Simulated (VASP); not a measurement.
A run of VASP 6.6.1:

The input INCAR:

```
PREC     = Accurate       # precision mode
ENCUT    = 820            # plane-wave cutoff, eV
EDIFF    = 1E-6           # SCF threshold, eV
ISMEAR   = -1             # smearing method
SIGMA    = 0.05           # smearing width, eV
LREAL    = F              # projectors in reciprocal space
LASPH    = T              # aspherical terms in the spheres
NELM     = 120            # most SCF steps
ALGO     = Normal         # electronic algorithm
ISIF     = 2              # what is computed and relaxed
LWAVE    = F              # write WAVECAR
LCHARG   = F              # write CHGCAR
GGA      = PS             # functional
NBANDS   = 33             # bands
GGA_COMPAT= F
```

KPOINTS

```
Automatic mesh
0
Gamma
  9 9 5
```

POSCAR

```
CuO
1.0
    2.9173934799      0.0000000000      0.0000000000
    0.0395869322      2.9171690810      0.0000000000
    0.0177256152      0.0174718334      5.2444567372
Cu O
2 2
Direct
    0.0000000000      0.5000000000      0.0000000000
    0.5000000000      0.0000000000      0.5000000000
    0.9984239700      0.0016717800      0.7498871000
    0.0015760300      0.9983282200      0.2501129000
```

Potentials or basis: VASP PAW PBE potentials, release 64 (Cu_sv_GW, O).

Command:

```sh
$ cat potpaw_PBE.64/Cu_sv_GW/POTCAR potpaw_PBE.64/O/POTCAR > POTCAR
$ mpirun -np 1 vasp_std > vasp.out
```

Hardware: 1 thread of Intel(R) Xeon(R) Platinum 8259CL CPU @ 2.50GHz (Skylake/Cascade Lake), on a shared host.

How long does it take, and how much memory?

It took 11 min on 1 thread of Intel(R) Xeon(R) Platinum 8259CL CPU @ 2.50GHz (Skylake/Cascade Lake) (shared host), peak memory 0.63 GiB. Counts: scf iterations 15, k points 203.
